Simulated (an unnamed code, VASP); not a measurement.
Two plane-wave programs on Mo

```
CELL_PARAMETERS angstrom
-1.57521 1.59097 1.57521
1.57521 -1.59097 1.57521
1.57521 1.59097 -1.57521
ATOMIC_POSITIONS crystal
Mo 0.00000 0.00000 0.00000
```

Change from the starting cell: strain +0.0100 x Voigt [0, 1, 0, 0, 0, 0], atoms carried along.

Alike in both runs: task single point; functional r2SCAN; k mesh 26 × 26 × 26; occupations gaussian, width 0.15 eV; no spin polarisation.

```csv
,VASP,unnamed code
version,VASP 6.6.1,unnamed code
potentials or method,"VASP PAW PBE potentials, release 64 (Mo_sv)","scalar-relativistic, plane waves, PAW"
plane-wave cutoff (eV),520,500
valence electrons in the cell,14,14
```

VASP gave:

```
gap on the k mesh at the Fermi level (eV)                     : none
pressure (GPa)                                                : -1.5
traceless stress, the component that is largest in VASP (GPa) : -2.22
```

Task: Which values does the unnamed code return?

Result: gap on the k mesh at the Fermi level (eV): none; pressure (GPa): -2.6; traceless stress, the component that is largest in VASP (GPa): -2.22.

VASP's potentials were made for PBE, not for r2SCAN. A gap of «none» marks a metal or a gap that the smearing closes. The functional is the same, so the differences come from potentials, cutoffs and numerics.

Time and hardware:

|  | VASP | unnamed code |
| --- | --- | --- |
| wall time | not given | 53 s |
| run on | 1 core | 1 thread |
| processor | Intel Xeon Platinum 8488C (Sapphire Rapids) | Intel Xeon at 2.5 GHz (Skylake/Cascade Lake) |
| launch command | `mpirun -np 1 vasp_std > vasp.out` | `dft run input.yaml --threads 1 --pin off --max-ram 2560MiB --backend cpu --events-out ev --progress --plain --runs-dir out` |

Each run was timed once on a shared host, so it is rough. A time includes anything else that the run computed. The unnamed code was a development build.
